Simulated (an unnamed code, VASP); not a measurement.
**One calculation of Hf3SnSe8, two programs**

```
CELL_PARAMETERS angstrom
7.15327 0.00000 -0.00147
0.00000 7.62810 0.00000
-0.00158 0.00000 6.58640
ATOMIC_POSITIONS crystal
Hf 0.00000 0.75308 0.00000
Hf 0.00000 0.24692 0.00000
Hf 0.00000 0.00000 0.50000
Sn 0.00000 0.50000 0.50000
Se 0.22049 0.00000 0.83247
Se 0.22199 0.75587 0.32993
Se 0.22035 0.50000 0.84031
Se 0.22199 0.24413 0.32993
Se 0.77801 0.75587 0.67007
Se 0.77965 0.50000 0.15969
Se 0.77801 0.24413 0.67007
Se 0.77951 0.00000 0.16753
```

Alike in both runs: functional PBE; k mesh 6 × 6 × 6; occupations gaussian, width 0.1 eV; no spin polarisation.

The unnamed code relaxed the structure, and its values are those at the end. VASP's run is a single point on that final structure, the one shown.

```csv
,VASP,unnamed code
version,VASP 6.6.1,unnamed code
potentials or method,"VASP PAW PBE potentials, release 64 (Hf_pv, Sn_d, Se)","scalar-relativistic, plane waves, PAW"
plane-wave cutoff (eV),520,420
valence electrons in the cell,92,220
```

```csv
,VASP,unnamed code,unnamed code less VASP
gap on the k mesh at the Fermi level (eV),none,none,-
pressure (GPa),-0.2,0.0,+0.20
rms of the force components (eV/Å),0.018,0.001,-0.0171
```

A gap of «none» marks a metal or a gap that the smearing closes. VASP's potentials hold 92 valence electrons a cell and the unnamed code's 220, so a difference there can come from the potentials and not from the codes.

Spin-orbit coupling is off throughout.

Time and hardware:

|  | unnamed code | VASP |
| --- | --- | --- |
| wall time | 12 min | not given |
| run on | 1 thread | 4 cores (one MPI rank each) |
| processor | Arm Neoverse V1 | virtual AMD Turin |
| launch command | `dft run input.yaml --threads 1 --pin off --max-ram 2560MiB --backend cpu --events-out ev --progress --plain --runs-dir out` | `mpirun -np 4 vasp_std > vasp.out` |

Each run was timed once on a shared host, so it is rough. The unnamed code's time covers its whole relaxation, of 2 steps. The unnamed code was a development build.
